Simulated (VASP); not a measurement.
Ta2Se2N: relaxation of the atoms with PBE+D3(BJ)

System: Ta2Se2N, a slab with vacuum.

```xyz
5
Lattice="3.1916 0.0000 0.0000 -1.5958 2.7640 0.0000 0.0000 0.0000 24.1621" Properties=species:S:1:pos:R:3 pbc="T T T"
Ta    0.0000    1.8427   13.3708
Ta    1.5958    0.9213   10.7913
N     0.0000    0.0000   12.0810
Se    0.0000    0.0000   15.1621
Se    0.0000    0.0000    9.0000
```

```yaml
Program: VASP 6.6.1
Task: relaxation of the atoms
Functional: PBE
Dispersion: D3(BJ)
Potentials_or_basis: VASP PAW PBE potentials, release 64 (Ta_pv, N, Se)
Cutoff: 520 eV
k_mesh: 9 × 9 × 1
Occupations: gaussian, width 0.05 eV
Spin: no spin polarisation
Dipole_correction: yes
Further_INCAR_settings: ALGO = Normal; EDIFF = 1e-07; NELMDL = -8; IBRION = 2; EDIFFG = -0.04; NSW = 60
```

| Quantity | Value |
| --- | --- |
| Energy gained by relaxing | 0.0 meV/atom |
| Ionic steps | 2 |
| Largest force after relaxing | 0.035 eV/Å |
| Band gap on the k mesh | zero (an odd number of electrons rules out a gap without spin polarisation) |
| Dispersion energy per atom | -0.383 eV |

Forces in eV/Å, atoms in the order of the input:
```
Ta   0.000  0.000 -0.004
Ta   0.000  0.000  0.004
N    0.000  0.000  0.000
Se   0.000  0.000  0.035
Se   0.000  0.000 -0.035
```

Step by step:
| step | energy change (eV) | largest force (eV/Å) | pressure (GPa) |
| --- | --- | --- | --- |
| 1 | 0.0000 | 0.0402 | 0.15 |
| 2 | -0.0002 | 0.0349 | 0.12 |

Final structure:
```
Ta N Se
1.0
     3.19163    0.00000    0.00000
    -1.59582    2.76404    0.00000
     0.00000    0.00000   24.16208
Ta N Se
2 1 2
Direct
  0.33333 0.66667 0.55346
  0.66667 0.33333 0.44654
  0.00000 0.00000 0.50000
  0.00000 0.00000 0.62757
  0.00000 0.00000 0.37243
```

Levels at points of the mesh, in eV from the Fermi level:
```
           k point  band 17  band 18  band 19  band 20  band 21  band 22
(0.00, 0.00, 0.00)    -0.96    -0.71    -0.71     0.81     0.81     0.97
```

Wall time 2 min on 1 thread of Intel(R) Xeon(R) Platinum 8375C CPU @ 2.90GHz (Ice Lake), with other jobs on the host, peak memory 0.36 GiB.

Caveat: spin-orbit coupling is left out, which moves the levels of the heavy elements; an odd number of electrons without spin polarisation forces a metal; a magnetic or distorted state may lie lower.
